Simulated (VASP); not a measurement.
Wanted: the native input for a VASP 6.6.1 run.

* Task: single point
* Functional: PBE
* Potentials or basis: VASP PAW PBE potentials, release 64 (Si)
* Cutoff: 500 eV
* k mesh: 13 × 13 × 7
* Occupations: gaussian, width 0.1 eV
* Spin: no spin polarisation
* Dipole correction: no
* Further INCAR settings: ALGO = Normal; EDIFF = 1e-06; NBANDS = 11

The structure of Si lies in POSCAR:

```
Si
1.0
    2.3770070913      0.0000000000      0.0000000000
   -1.1885035456      2.0585484416      0.0000000000
    0.0000000000      0.0000000000      4.0381888065
Si
2
Direct
    0.3333333333      0.6666666667      0.2500000000
    0.6666666667      0.3333333333      0.7500000000
```

This isn't the form of Si at room conditions, which is diamond.

These files were run (other wordings do the same):

INCAR

```
PREC     = Accurate       # precision mode
ENCUT    = 500            # plane-wave cutoff, eV
EDIFF    = 1E-6           # SCF threshold, eV
ISMEAR   = 0              # smearing method
SIGMA    = 0.1            # smearing width, eV
LREAL    = F              # projectors in reciprocal space
LASPH    = T              # aspherical terms in the spheres
NELM     = 120            # most SCF steps
ALGO     = Normal         # electronic algorithm
ISIF     = 2              # what is computed and relaxed
LWAVE    = F              # write WAVECAR
LCHARG   = F              # write CHGCAR
GGA      = PE             # functional
NBANDS   = 11             # bands
GGA_COMPAT= F
```

KPOINTS

```
regular mesh
0
Gamma
  13 13 7
```

Potentials or basis: VASP PAW PBE potentials, release 64 (Si).

Command:

```console
$ cat potpaw_PBE.64/Si/POTCAR > POTCAR
$ mpirun -np 1 vasp_std > vasp.out
```

It gave:

```json
{"Pressure": "77.0 GPa", "Band gap on the k mesh": "zero (bands 4 and 5 overlap by 15.32 eV)"}
```

Caveat: the cell stands under pressure.

Wall time 8.5 s on 1 thread of AMD EPYC 7R13 Processor (Zen 3) (shared host), peak memory 0.1 GiB.
